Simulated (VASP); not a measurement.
A run of VASP 6.6.1 is set up as follows.

INCAR

```
SYSTEM = BP
PREC = Accurate
ENCUT = 520
EDIFF = 1E-7
ISMEAR = -1
SIGMA = 0.02
LREAL = .False.
LASPH = .True.
NELM = 60
ALGO = Normal
ISIF = 2
LWAVE = .False.
LCHARG = .False.
GGA = PE
NBANDS = 11
```

KPOINTS

```
regular mesh
0
Gamma
  10 10 10
  0 0 0
```

File POSCAR:

```
BP
1.0
    0.0089910429      2.2659651511      2.2659651511
    2.2659651511      0.0089910429      2.2659651511
    2.2659651511      2.2659651511      0.0089910429
B P
1 1
Direct
    0.0001565426      0.0001565426      0.0001565426
    0.2498434574      0.2498434574      0.2498434574
```

Potentials or basis: VASP PAW PBE potentials, release 64 (B, P).

Command:

```sh
$ cat potpaw_PBE.64/B/POTCAR potpaw_PBE.64/P/POTCAR > POTCAR
$ mpirun -np 1 vasp_std > vasp.out
```

(1) What does it give for the pressure?

(2) Predict the band gap on the k mesh.

(3) What does it give for the largest force?

Answers

(1) 2.6 GPa.

(2) 1.21 eV (least direct gap 3.33 eV).

(3) 0.005 eV/Å.

Caveat: the cell differs from its parent crystal (epitaxial 111 strain -0.5%).

Time and hardware: the PBE single point behind this (2 atoms in its input) took 7.9 s on one MPI rank of Intel Xeon 6975P-C (Granite Rapids). The host was shared, so the time is rough.
